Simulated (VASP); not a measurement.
# Ir (Im-3m) in VASP: notebook

Runs on Ir. Level: PBE. Tasks: single point.

Everything below comes from runs of VASP 6.6.1. Logs are shortened: lines on timing, memory, paths and dates and some standing lists are left out, and cuts for length are marked.

**1. The cell of the first run**

The structure is cubic, space group Im-3m (No. 229). Conventional cell: a = 3.111 Å, b = 3.111 Å, c = 3.111 Å, α = 90.00°, β = 90.00°, γ = 90.00°. Within 3.6 Å of Ir (site symmetry m-3m) lie 14 Ir at 2.69 to 3.11 Å.

This isn't the form of Ir at room conditions, which is fcc.

**2. Single point, PBE (15.06 Å³/atom)**

INCAR

```
SYSTEM = Ir
PREC     = Accurate       ! precision mode
ENCUT    = 500            ! plane-wave cutoff, eV
EDIFF    = 1E-6           ! SCF threshold, eV
ISMEAR   = 0              ! smearing method
SIGMA    = 0.05           ! smearing width, eV
LREAL    = .False.        ! projectors in reciprocal space
LASPH    = .True.         ! aspherical terms in the spheres
NELM     = 120            ! most SCF steps
ALGO     = Normal         ! electronic algorithm
ISIF     = 2              ! what is computed and relaxed
LWAVE    = .False.        ! write WAVECAR
LCHARG   = .False.        ! write CHGCAR
GGA      = PE             ! functional
NBANDS   = 10             ! bands
GGA_COMPAT= .False.
```

KPOINTS

```
Automatic mesh
0
Gamma
  20 20 20
  0 0 0
```

POSCAR

```
Ir
1.0
   -1.5555164329      1.5555164329      1.5555164329
    1.5555164329     -1.5555164329      1.5555164329
    1.5555164329      1.5555164329     -1.5555164329
Ir
1
Direct
    0.0000000000      0.0000000000      0.0000000000
```

Potentials or basis: VASP PAW PBE potentials, release 64 (Ir).

Run with:

```sh
$ cat potpaw_PBE.64/Ir/POTCAR > POTCAR
$ mpirun -np 1 vasp_std > vasp.out
```

OUTCAR:

```text
SYSTEM = Ir
   PREC = Accurate
   ENCUT = 500
   EDIFF = 1E-6
   ISMEAR = 0
   LREAL = .False.
   LASPH = .True.
   NELM = 120
   ISIF = 2
   GGA = PE

 ion  position               nearest neighbor table
   1  0.000  0.000  0.000-

  LATTYP: Found a body centered cubic cell.
 ALAT       =     3.1110328658

  Lattice vectors:

 A1 = (  -1.5555164329,   1.5555164329,   1.5555164329)
 A2 = (   1.5555164329,  -1.5555164329,   1.5555164329)
 A3 = (   1.5555164329,   1.5555164329,  -1.5555164329)

Analysis of symmetry for initial positions (statically):
=====================================================================
 Subroutine PRICEL returns:
 Original cell was already a primitive cell.

 Routine SETGRP: Setting up the symmetry group for a
 body centered cubic supercell.

 Subroutine GETGRP returns: Found 48 space group operations
 (whereof 48 operations were pure point group operations)
 out of a pool of 48 trial point group operations.

The static configuration has the point symmetry O_h .

Analysis of symmetry for dynamics (positions and initial velocities):
=====================================================================
 Subroutine PRICEL returns:
 Original cell was already a primitive cell.

 Routine SETGRP: Setting up the symmetry group for a
 body centered cubic supercell.

 Subroutine GETGRP returns: Found 48 space group operations
 (whereof 48 operations were pure point group operations)
 out of a pool of 48 trial point group operations.

The dynamic configuration has the point symmetry O_h .

 Subroutine INISYM returns: Found 48 space group operations
 (whereof 48 operations are pure point group operations),
 and found     1 'primitive' translations

----------------------------------------------------------------------------------------

                                     Primitive cell

  volume of cell :      15.0551

  direct lattice vectors                    reciprocal lattice vectors
    -1.555516433  1.555516433  1.555516433     0.000000000  0.321436656  0.321436656
     1.555516433 -1.555516433  1.555516433     0.321436656  0.000000000  0.321436656
     1.555516433  1.555516433 -1.555516433     0.321436656  0.321436656  0.000000000

  length of vectors
     2.694233494  2.694233494  2.694233494     0.454580078  0.454580078  0.454580078

  position of ions in fractional coordinates (direct lattice)
     0.000000000  0.000000000  0.000000000
[... 79 lines left out ...]
   NSW    =      0    number of steps for IOM
   IBRION =     -1    ionic relax: 0-MD 1-quasi-New 2-CG
   NFREE  =      0    steps in history (QN), initial steepest desc. (CG)
   ISIF   =      2    stress and relaxation
   ISYM   =      2    0-nonsym 1-usesym 2-fastsym
   POTIM  = 0.5000    time-step for ionic-motion
   TEBEG  =    0.0;   TEEND  =   0.0 temperature during run
   PSTRESS=    0.0 pullay stress
   NELECT =       9.0000    total number of electrons
   NUPDOWN=      -1.0000    fix difference up-down
   EMIN   =  10.00;   EMAX   =-10.00  energy-range for DOS
   EFERMI =   0.00;   METHOD = LEGACY
   ISMEAR =     0;   SIGMA  =   0.05  broadening in eV -4-tet -1-fermi 0-gaus
   EFERMI_NEDOS =   21; number of points for ismear=-14 and -15
   IALGO  =     38    algorithm
   IMIX   =      4    mixing-type and parameters
     AMIX     =   0.40;   BMIX     =  1.00
     AMIX_MAG =   1.60;   BMIX_MAG =  1.00
  volume/ion in A,a.u.               =      15.06       101.60
  Fermi-wavevector in a.u.,A,eV,Ry     =   1.379096  2.606113 25.876987  1.901905
  Thomas-Fermi vector in A             =   2.504097
   LORBIT       =      0    0 simple, 1 ext, 2 COOP (PROOUT), +10 PAW based schemes
   GGA     = PE    functional components
   LHFCALC =     F    Hartree Fock is set to
   AEXX    =    0.0000 exact exchange contribution
   IVDW    =     0    specifies the selected vdW correction
   LEPSILON=     F    determine dielectric tensor
   LRPA    =     F    only Hartree local field effects (RPA)
 non-spin polarized calculation
 Gauss-broadening in eV      SIGMA  =   0.05
  energy-cutoff  :      500.00
  volume of cell :       15.06
 maximum number of plane-waves:       398
   NGX =  9   NGY =  9   NGZ =  9

 number of electron       9.0000002 magnetization

 Free energy of the ion-electron system (eV)
  ---------------------------------------------------
  ext. energy  EPLUGINS =         0.00000000
  ---------------------------------------------------
  free energy    TOTEN  =        -8.21540559 eV

  energy without entropy =       -8.21056628  energy(sigma->0) =       -8.21298594

 E-fermi :   9.1421     XC(G=0): -13.6006

 val. band max:        9.1418517614   @ k =  -0.4000   0.4500   0.3500
 cond. band min:       9.1423574288   @ k =   0.3000   0.2500   0.1000
 fundamental gap:      0.0005056673
 Fermi energy:         9.1420605774

 k-point     1 :       0.0000    0.0000    0.0000
  band No.  band energies     occupation
      1      -1.0918      2.00000
      2       5.7389      2.00000
      3       5.7389      2.00000
      4       5.7389      2.00000
      5       8.6425      2.00000
      6       8.6425      2.00000
      7      26.0704      0.00000
      8      26.0704      0.00000
      9      26.0704      0.00000
     10      36.5530      0.00000
[... 287 lines left out ...]
 k-point    24 :       0.2500    0.1000    0.0000
  band No.  band energies     occupation
      1       1.9909      2.00000
      2       4.5959      2.00000
      3       5.5143      2.00000
      4       8.0667      2.00000
      5       8.9864      1.99999
      6       9.3847      0.00000
      7      22.4407      0.00000
      8      24.5208      0.00000
      9      28.1420      0.00000
     10      30.4045      0.00000

 [... further k-points ...]

------------------------ aborting loop because EDIFF is reached ----------------------------------------

  FORCE on cell =-STRESS in cart. coord.  units (eV):
  Direction    XX          YY          ZZ          XY          YZ          ZX
  --------------------------------------------------------------------------------------
  -------------------------------------------------------------------------------------
  Total        0.0140309      0.0140309      0.0140309      0.0000000     -0.0000000     -0.0000000
  in kB        1.4931793      1.4931793      1.4931793      0.0000000     -0.0000000     -0.0000000
  external PRESSURE =       1.4931793 kB  Pullay stress =       0.0000000 kB

 VOLUME and BASIS-vectors are now :
 -----------------------------------------------------------------------------
  energy-cutoff  :      500.00
  volume of cell :       15.06
      direct lattice vectors                 reciprocal lattice vectors
    -1.555516433  1.555516433  1.555516433     0.000000000  0.321436656  0.321436656
     1.555516433 -1.555516433  1.555516433     0.321436656  0.000000000  0.321436656
     1.555516433  1.555516433 -1.555516433     0.321436656  0.321436656  0.000000000

 POSITION                                       TOTAL-FORCE (eV/Angst)
 -----------------------------------------------------------------------------------
      0.00000      0.00000      0.00000        -0.000000      0.000000     -0.000000
 -----------------------------------------------------------------------------------
    total drift:                                0.000000     -0.000000     -0.000000

  FREE ENERGIE OF THE ION-ELECTRON SYSTEM (eV)
  ---------------------------------------------------
  free  energy   TOTEN  =        -8.2154055939 eV

  energy  without entropy=       -8.2105662775  energy(sigma->0) =       -8.21298594
```

OSZICAR:

```text
N       E                     dE             d eps       ncg     rms          rms(c)
DAV:   1     0.466897132510E+02    0.46690E+02   -0.41917E+03  5176   0.782E+02
DAV:   2    -0.775320550145E+01   -0.54443E+02   -0.51724E+02  5242   0.192E+02
DAV:   3    -0.867418361911E+01   -0.92098E+00   -0.91381E+00  5910   0.300E+01
DAV:   4    -0.868271550977E+01   -0.85319E-02   -0.85291E-02  5834   0.273E+00
DAV:   5    -0.868289046342E+01   -0.17495E-03   -0.17495E-03  5948   0.379E-01    0.137E+01
DAV:   6    -0.828713398442E+01    0.39576E+00   -0.74664E-01  5706   0.103E+01    0.606E+00
DAV:   7    -0.822018157026E+01    0.66952E-01   -0.22867E-01  5928   0.517E+00    0.174E+00
DAV:   8    -0.821655074132E+01    0.36308E-02   -0.94696E-03  5620   0.138E+00    0.893E-01
DAV:   9    -0.821539765649E+01    0.11531E-02   -0.66563E-04  5634   0.375E-01    0.166E-02
DAV:  10    -0.821540425480E+01   -0.65983E-05   -0.43052E-06  6004   0.176E-02    0.687E-03
DAV:  11    -0.821540566286E+01   -0.14081E-05   -0.53474E-07  3460   0.856E-03    0.263E-04
DAV:  12    -0.821540559393E+01    0.68926E-07   -0.31044E-08  2854   0.233E-03
   1 F= -.82154056E+01 E0= -.82129859E+01  d E =-.483932E-02
```

stdout:

```text
POSCAR found type information on POSCAR Ir
 POSCAR found :  1 types and       1 ions
 scaLAPACK will be used
 LDA part: xc-table for (Slater+PW92), standard interpolation
 POSCAR, INCAR and KPOINTS ok, starting setup
 FFT: planning ... GRIDC
 FFT: planning ... GRID_SOFT
 FFT: planning ... GRID
 WAVECAR not read
 entering main loop
```

Run time: 30 s. Hardware: 1 thread of Intel Xeon 8481C, shared host; peak memory 0.16 GiB.

What came out:

```
Free energy            : -8.2154 eV
Pressure               : 0.1 GPa
Band gap on the k mesh : zero (an odd number of electrons rules out a gap without spin polarisation)
```

Caveat: spin-orbit coupling is left out, which moves the levels of the heavy elements.

**3. Single point, PBE (15.85 Å³/atom)**

This run uses another cell than the first one, of 15.85 Å³/atom.

INCAR

```
PREC = Accurate ; ENCUT = 500
EDIFF = 1E-6 ; ISMEAR = 0
SIGMA = 0.05 ; LREAL = False
LASPH = True ; NELM = 120
ALGO = Normal ; ISIF = 2
LWAVE = False ; LCHARG = False
GGA = PE ; NBANDS = 10
GGA_COMPAT = False
```

KPOINTS

```
Automatic mesh
0
Gamma
  20 20 20
```

POSCAR

```
Ir
1.0
   -1.5825744495      1.5825744495      1.5825744495
    1.5825744495     -1.5825744495      1.5825744495
    1.5825744495      1.5825744495     -1.5825744495
Ir
1
Direct
    0.0000000000      0.0000000000      0.0000000000
```

Potentials or basis: VASP PAW PBE potentials, release 64 (Ir).

Run with:

```sh
$ cat potpaw_PBE.64/Ir/POTCAR > POTCAR
$ mpirun -np 1 vasp_std > vasp.out
```

OUTCAR:

```text
PREC = Accurate
   ENCUT = 500
   EDIFF = 1E-6
   ISMEAR = 0
   LREAL = False
   LASPH = True
   NELM = 120
   ISIF = 2
   GGA = PE

 ion  position               nearest neighbor table
   1  0.000  0.000  0.000-

  LATTYP: Found a body centered cubic cell.
 ALAT       =     3.1651488990

  Lattice vectors:

 A1 = (  -1.5825744495,   1.5825744495,   1.5825744495)
 A2 = (   1.5825744495,  -1.5825744495,   1.5825744495)
[... 490 lines left out ...]
      9      26.6439      0.00000
     10      29.2380      0.00000

 [... further k-points ...]

------------------------ aborting loop because EDIFF is reached ----------------------------------------

  FORCE on cell =-STRESS in cart. coord.  units (eV):
  Direction    XX          YY          ZZ          XY          YZ          ZX
  --------------------------------------------------------------------------------------
  -------------------------------------------------------------------------------------
  Total       -1.3759721     -1.3759721     -1.3759721      0.0000000     -0.0000000      0.0000000
  in kB     -139.0489645   -139.0489645   -139.0489645      0.0000000     -0.0000000      0.0000000
  external PRESSURE =    -139.0489645 kB  Pullay stress =       0.0000000 kB

 VOLUME and BASIS-vectors are now :
 -----------------------------------------------------------------------------
  energy-cutoff  :      500.00
  volume of cell :       15.85
      direct lattice vectors                 reciprocal lattice vectors
    -1.582574450  1.582574450  1.582574450     0.000000000  0.315940903  0.315940903
     1.582574450 -1.582574450  1.582574450     0.315940903  0.000000000  0.315940903
     1.582574450  1.582574450 -1.582574450     0.315940903  0.315940903  0.000000000

 POSITION                                       TOTAL-FORCE (eV/Angst)
 -----------------------------------------------------------------------------------
      0.00000      0.00000      0.00000         0.000000      0.000000     -0.000000
 -----------------------------------------------------------------------------------
    total drift:                                0.000000     -0.000000      0.000000

  FREE ENERGIE OF THE ION-ELECTRON SYSTEM (eV)
  ---------------------------------------------------
  free  energy   TOTEN  =        -8.1796749849 eV

  energy  without entropy=       -8.1745542947  energy(sigma->0) =       -8.17711464
```

stdout:

```text
POSCAR found type information on POSCAR Ir
 POSCAR found :  1 types and       1 ions
 scaLAPACK will be used
 LDA part: xc-table for (Slater+PW92), standard interpolation
 POSCAR, INCAR and KPOINTS ok, starting setup
 FFT: planning ... GRIDC
 FFT: planning ... GRID_SOFT
 FFT: planning ... GRID
 WAVECAR not read
 entering main loop
```

Run time: 21 s. Hardware: 1 thread of Intel Xeon 8481C, shared host; peak memory 0.16 GiB.

Results:

```yaml
Free_energy: -8.1797 eV
Pressure: -13.9 GPa
Band_gap_on_the_k_mesh: zero (an odd number of electrons rules out a gap without spin polarisation)
```

Levels at points of the mesh, in eV from the Fermi level:
```csv
k point,band 1,band 2,band 3,band 4,band 5,band 6,band 7,band 8,band 9
"(0.00, 0.00, 0.00)",-9.72,-3.14,-3.14,-3.14,-0.44,-0.44,16.89,16.89,16.89
"(0.50, 0.00, 0.00)",-6.63,-4.74,-0.62,-0.04,0.11,1.94,7.07,13.00,16.04
"(0.50, 0.50, 0.50)",-6.12,-6.12,1.34,1.34,1.34,7.62,7.62,7.62,13.34
```

Caveat: the cell stands under tension; spin-orbit coupling is left out, which moves the levels of the heavy elements.
